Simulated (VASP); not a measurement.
# B18N17 (a cell with a defect) in VASP: notebook, part 2 of 2

VASP 6.6.1. The steps go on from the part before.

**3. Single point, PBE**

The input, INCAR:

```
  PREC = Accurate
  ENCUT = 520
  EDIFF = 1E-6
  ISMEAR = -1
  SIGMA = 0.01
  LREAL = Auto
  LASPH = True
  NELM = 120
  ALGO = Normal
  ISIF = 2
  LWAVE = False
  LCHARG = False
  GGA = PE
  NBANDS = 92
  NELECT = 136.0
  GGA_COMPAT = False
```

The input, KPOINTS:

```
Automatic mesh
0
Gamma
  1 1 1
```

The input, POSCAR:

```
B18N17
1.0
    7.4650312800      0.0000000000      0.0000000000
   -3.7325156400      6.4649067300      0.0000000000
    0.0000000000      0.0000000000      6.4954828800
B N
18 17
Direct
    0.1647216106      0.2493029006      0.2500037380
    0.1673959373      0.0847232641      0.7499907382
    0.1672080181      0.5856112328      0.2500839476
    0.1673731949      0.4162694239      0.7500075191
    0.1671950924      0.9154631686      0.2500288323
    0.1689060671      0.7512485799      0.7500914235
    0.5018582204      0.2542299632      0.2500157463
    0.5008527296      0.0828712652      0.7501026621
    0.5018827248      0.5815030529      0.2500131291
    0.5017357343      0.4176788796      0.7499828866
    0.4975587188      0.9157267455      0.2500919531
    0.5008689379      0.7516049655      0.7500794152
    0.8340231472      0.2491437336      0.2500200570
    0.8357312368      0.0846651039      0.7499682610
    0.8287708649      0.5813214571      0.2499743329
    0.8340654992      0.4178230426      0.7499915079
    0.8340237004      0.9187615921      0.2499652497
    0.8340591861      0.7498674308      0.7499296188
    0.0573783113      0.1954874297      0.7499450141
    0.2814211377      0.1442712229      0.2499849557
    0.0564407597      0.5284532543      0.7500307660
    0.2814446853      0.4710330910      0.2500377616
    0.0564460845      0.8615952608      0.7499662596
    0.2772120077      0.8055492859      0.2501590767
    0.3898432035      0.1950461240      0.7500383097
    0.6125223996      0.1438978223      0.2500700918
    0.3898383313      0.5284088607      0.7500264553
    0.3905111419      0.8620644091      0.7502075042
    0.6125235842      0.8025074787      0.2500482304
    0.7232921869      0.1948843274      0.7500392334
    0.9439929720      0.1389398235      0.2499895743
    0.7230945869      0.5283626110      0.7499447062
    0.9395740002      0.4712139134      0.2500391472
    0.7232882963      0.8620161485      0.7499505564
    0.9395640760      0.8022295165      0.2499552427
```

Potentials or basis: VASP PAW PBE potentials, release 64 (B, N).

Command:

```bash
> cat potpaw_PBE.64/B/POTCAR potpaw_PBE.64/N/POTCAR > POTCAR
> mpirun -np 1 vasp_gam > vasp.out
```

OUTCAR:

```text
PREC = Accurate
   ENCUT = 520
   EDIFF = 1E-6
   ISMEAR = -1
   LREAL = Auto
   LASPH = True
   NELM = 120
   ISIF = 2
   GGA = PE
   NELECT = 136.0

 ion  position               nearest neighbor table
   1  0.165  0.249  0.250-  31 1.43  22 1.43  20 1.43
   2  0.167  0.085  0.750-  19 1.43  25 1.44  23 1.44
   3  0.167  0.586  0.250-  24 1.42  33 1.47  22 1.48
[... 355 lines left out ...]
  -------------------------------------------------------------------------------------
  Total      -12.2916217    -11.7550485    -12.0956442     -0.4589717     -0.0002341     -0.0008666
  in kB      -62.8223864    -60.0799648    -61.8207470     -2.3458009     -0.0011964     -0.0044292
  external PRESSURE =     -61.5743661 kB  Pullay stress =       0.0000000 kB

 VOLUME and BASIS-vectors are now :
 -----------------------------------------------------------------------------
  energy-cutoff  :      520.00
  volume of cell :      313.48
      direct lattice vectors                 reciprocal lattice vectors
     7.465031280  0.000000000  0.000000000     0.133957912  0.077340636  0.000000000
    -3.732515640  6.464906730  0.000000000     0.000000000  0.154681273  0.000000000
     0.000000000  0.000000000  6.495482880     0.000000000  0.000000000  0.153953142

 POSITION                                       TOTAL-FORCE (eV/Angst)
 -----------------------------------------------------------------------------------
      0.29913      1.61172      1.62390        -0.002438     -0.002232     -0.001110
      0.93338      0.54773      4.87155        -0.007419      0.001892     -0.000770
     -0.93759      3.78592      1.62442         0.001276     -0.002888      0.000112
     -0.30429      2.69114      4.87166         0.003509     -0.007090      0.000390
     -2.16886      5.91838      1.62406        -0.004077      0.001725      0.000800
     -1.54316      4.85675      4.87221         0.001874      0.005259     -0.001056
[... 27 lines left out ...]
      2.18188      5.57285      4.87129        -0.000062      0.000200      0.000927
      4.01954      5.18634      1.62358        -0.005132      0.000754     -0.000529
 -----------------------------------------------------------------------------------
    total drift:                               -0.002514     -0.000056     -0.000363

  FREE ENERGIE OF THE ION-ELECTRON SYSTEM (eV)
  ---------------------------------------------------
  free  energy   TOTEN  =      -308.9459719666 eV

  energy  without entropy=     -308.9296994879  energy(sigma->0) =     -308.93783573
```

Run time: 1.7 min. Hardware: 1 thread of Intel Xeon (Emerald Rapids), shared host; peak memory 0.35 GiB.

What came out:

```
Free energy   : -308.9460 eV
Largest force : 0.021 eV/Å
```

Forces on the atoms (eV/Å):
```
B   -0.002 -0.002 -0.001
B   -0.007  0.002 -0.001
B    0.001 -0.003  0.000
B    0.004 -0.007  0.000
B   -0.004  0.002  0.001
B    0.002  0.005 -0.001
B    0.001  0.021  0.001
B    0.001 -0.001  0.000
B    0.018 -0.006  0.001
B    0.001 -0.003  0.001
B    0.005 -0.001  0.001
B   -0.005 -0.002  0.000
B    0.003 -0.002  0.001
B    0.007  0.005  0.001
B   -0.019 -0.009  0.002
B   -0.004 -0.003  0.000
B   -0.001  0.002  0.001
B    0.004 -0.001  0.000
N    0.000  0.001  0.000
N    0.000  0.006  0.000
N    0.000  0.000  0.000
N    0.002 -0.003  0.000
N    0.000  0.000  0.001
N    0.001 -0.002 -0.002
N    0.000  0.001  0.000
N    0.003  0.006 -0.001
N   -0.001  0.000  0.000
N   -0.001 -0.003 -0.001
N    0.006 -0.001 -0.002
N   -0.003  0.001 -0.001
N   -0.001 -0.001  0.000
N    0.000 -0.002  0.000
N   -0.003 -0.004 -0.001
N    0.000  0.000  0.001
N   -0.005  0.001 -0.001
```

Caveat: the k points lie up to 0.97 Å⁻¹ apart, too coarse for converged energies, forces and pressures; the cell carries a net charge on a neutralising background, which shifts energy and pressure; the cell is charged against a uniform background, so pressure and absolute levels hang on convention.

**4. Single point, PBE**

The input, INCAR:

```
PREC = Accurate
ENCUT = 520
EDIFF = 1E-6
ISMEAR = -1
SIGMA = 0.01
LREAL = Auto
LASPH = True
NELM = 120
ALGO = Normal
ISIF = 2
LWAVE = False
LCHARG = False
GGA = PE
NELECT = 136.0
NBANDS = 92
GGA_COMPAT = False
```

The input, KPOINTS:

```
regular mesh
0
Gamma
  1 1 1
```

The input, POSCAR:

```
B18N17
1.0
    7.4650312800      0.0000000000      0.0000000000
   -3.7325156400      6.4649067300      0.0000000000
    0.0000000000      0.0000000000      6.4954828800
B N
18 17
Direct
    0.1803133552      0.2538103025      0.2500825224
    0.1833391238      0.0917837997      0.7497859838
    0.1760580778      0.5880655001      0.2501073670
    0.1824781466      0.4256993386      0.7501088842
    0.1802743058      0.9265800701      0.2501064546
    0.1824885125      0.7570108953      0.7500495990
    0.5072663908      0.2536937050      0.2500871476
    0.5156872716      0.0919204452      0.7497863918
    0.5124615237      0.5910542667      0.2499077544
    0.5156815211      0.4239902146      0.7498832587
    0.5124306870      0.9214958336      0.2498634778
    0.5173343307      0.7587771934      0.7501236375
    0.8456764876      0.2579458515      0.2501545916
    0.8490041217      0.0904140973      0.7500252385
    0.8456975923      0.5878359994      0.2501473881
    0.8504666309      0.4253443150      0.7500578903
    0.8430943418      0.9216134859      0.2499288550
    0.8490102686      0.7588216611      0.7501198022
    0.0714462765      0.2025032847      0.7499446017
    0.6180577643      0.4745875877      0.2500230571
    0.0721046584      0.5361660817      0.7502333533
    0.2909971474      0.4748075229      0.2500248988
    0.0714518298      0.8691697280      0.7499481572
    0.2909703448      0.8162756872      0.2499879072
    0.4047141763      0.2024695192      0.7495759657
    0.6180267188      0.1435551693      0.2499842133
    0.4048998280      0.5361521909      0.7500791981
    0.4049015880      0.8689704709      0.7499772153
    0.6223745056      0.8112477834      0.2497539273
    0.7380608197      0.2025777077      0.7499340270
    0.9598769744      0.1433353946      0.2500776604
    0.7380563481      0.5357098874      0.7500847072
    0.9557050944      0.4778998910      0.2503187171
    0.7390081353      0.8696152366      0.7501620888
    0.9598615774      0.8166641890      0.2500590438
```

Command:

```bash
> cat potpaw_PBE.64/B/POTCAR potpaw_PBE.64/N/POTCAR > POTCAR
> mpirun -np 1 vasp_gam > vasp.out
```

It took 1.8 min on 1 thread of Intel Xeon 8481C, shared host; peak memory 0.35 GiB.

It converged, with:

| Property | Result |
| --- | --- |
| Free energy | -308.9457 eV |
| Largest force | 0.020 eV/Å |

Forces in eV/Å, atoms in the order of the input:
```
B    0.015 -0.011  0.000
B    0.004  0.002  0.001
B   -0.001  0.002  0.001
B    0.000  0.002 -0.002
B    0.002  0.019 -0.004
B    0.000 -0.003  0.001
B   -0.015 -0.010 -0.003
B    0.000 -0.002  0.001
B    0.000  0.007  0.000
B    0.000  0.001  0.001
B    0.006 -0.002  0.001
B    0.002  0.002 -0.001
B   -0.006 -0.003 -0.001
B    0.004  0.000  0.001
B   -0.008  0.000 -0.001
B    0.007  0.006  0.002
B    0.005  0.003  0.001
B    0.002  0.002 -0.001
N   -0.002  0.004  0.001
N    0.000  0.002  0.002
N   -0.001  0.000 -0.002
N   -0.001  0.004  0.000
N    0.002 -0.003  0.001
N    0.002 -0.004  0.002
N   -0.005 -0.003  0.003
N    0.003  0.002  0.002
N    0.000 -0.010  0.000
N   -0.007  0.007  0.000
N    0.004  0.001  0.004
N   -0.005 -0.007  0.000
N    0.000  0.002 -0.001
N   -0.007 -0.002 -0.002
N    0.001 -0.001 -0.003
N   -0.005 -0.002 -0.002
N    0.004 -0.006  0.001
```

Levels at points of the mesh, in eV from the Fermi level:
```csv
k point,band 65,band 66,band 67,band 68,band 69,band 70,band 71,band 72
"(0.00, 0.00, 0.00)",-1.36,-1.12,-0.71,-0.02,0.02,3.61,4.36,4.46
```

Caveat: the k points lie up to 0.97 Å⁻¹ apart, too coarse for converged energies, forces and pressures; the cell carries a net charge on a neutralising background, which shifts energy and pressure; the cell is charged against a uniform background, so pressure and absolute levels hang on convention.
